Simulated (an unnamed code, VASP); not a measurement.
# One calculation of ScGa3Te, two programs

```xyz
5
Lattice="4.5240 0.0000 0.0000 -2.2620 3.9179 0.0000 0.0000 0.0000 5.5851" Properties=species:S:1:pos:R:3 pbc="T T T"
Sc    0.0000    2.6119    2.7925
Ga    0.0000    0.0000    4.2181
Ga    0.0000    0.0000    1.3670
Ga    2.2620    1.3060    2.7925
Te    2.2620    1.3060    0.0000
```

Change from the starting cell: species swapped into the GaNi3As type (P-6m2, No. 187).

Alike in both runs: task relaxation of cell and atoms; functional PBE; k mesh 6 × 6 × 4; occupations gaussian, width 0.1 eV; no spin polarisation.

|  | VASP | unnamed code |
| --- | --- | --- |
| version | VASP 6.6.1 | unnamed code |
| potentials or method | VASP PAW PBE potentials, release 64 (Sc_sv, Ga_d, Te), cutoff 600 eV | scalar-relativistic, plane waves, PAW |
| valence electrons in the cell | 56 | 66 |

|  | VASP | unnamed code | unnamed code less VASP |
| --- | --- | --- | --- |
| gap on the k mesh at the Fermi level, each at its own relaxed structure (eV) | none | none | - |
| relaxed volume (Å³/atom) | 24.31 | 24.05 | -0.260 |
| relaxed length of the cell vector where the two differ most in proportion (Å) | 6.205 | 6.174 | -0.0310 |

A gap of «none» marks a metal or a gap that the smearing closes. VASP's potentials hold 56 valence electrons a cell and the unnamed code's 66, so a difference there can come from the potentials and not from the codes.

Neither program's run includes spin-orbit coupling. Noted on VASP's run: the volume moved by over 15 %.

Cost of the runs:

|  | VASP | unnamed code |
| --- | --- | --- |
| wall time | not given | 66 s |
| run on | 1 core | 1 thread |
| processor | Intel Xeon Platinum 8259CL (Skylake/Cascade Lake) | Arm Neoverse V1 |
| launch command | `mpirun -np 1 vasp_std > vasp.out` | `dft run input.yaml --threads 1 --pin off --max-ram 2560MiB --backend cpu --events-out ev --progress --plain --runs-dir out` |

Each run was timed once on a shared host, so it is rough. The unnamed code's time covers its whole relaxation, of 6 steps. The unnamed code was a development build. These times show the scale of the cost.
